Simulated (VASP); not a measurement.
A run of VASP 6.6.1 is set up as follows.

File INCAR:

```
SYSTEM = HfO2
  PREC = Accurate
  ENCUT = 520
  EDIFF = 1E-6
  ISMEAR = 0
  SIGMA = 0.02
  LREAL = .False.
  LASPH = .True.
  NELM = 120
  ALGO = Normal
  ISIF = 2
  LWAVE = .False.
  LCHARG = .False.
  LDIPOL = .True.
  IDIPOL = 3
  DIPOL = 0.5 0.5 0.500
  GGA = PE
  IVDW = 12
  NBANDS = 18
  GGA_COMPAT = .False.
  NELMDL = -8
```

The input KPOINTS:

```
regular mesh
0
Gamma
  9 9 1
  0 0 0
```

The input POSCAR:

```
HfO2
1.0
    2.9830000000      0.0000000000      0.0000000000
   -1.4915000000      2.5833537795      0.0000000000
    0.0000000000      0.0000000000     32.0000000000
Hf O
1 2
Direct
    0.0000000000      0.0000000000      0.5000000000
    0.3333333333      0.6666666667      0.5325312500
    0.6666666667      0.3333333333      0.4674687500
```

Potentials or basis: VASP PAW PBE potentials, release 64 (Hf_pv, O).

Run with:

```bash
$ cat potpaw_PBE.64/Hf_pv/POTCAR potpaw_PBE.64/O/POTCAR > POTCAR
$ mpirun -np 1 vasp_std > vasp.out
```

(1) Estimate the band gap on the k mesh.

(2) Predict the largest force.

Answers

(1) 4.83 eV (least direct gap 5.23 eV).

(2) 1.089 eV/Å.

Caveat: spin-orbit coupling is left out, which moves the levels of the heavy elements.

The PBE+D3(BJ) single point behind this (3 atoms in its input) took 51 s on one MPI rank of Intel Xeon 6975P-C (Granite Rapids). The host was shared with other jobs, which can slow a run.
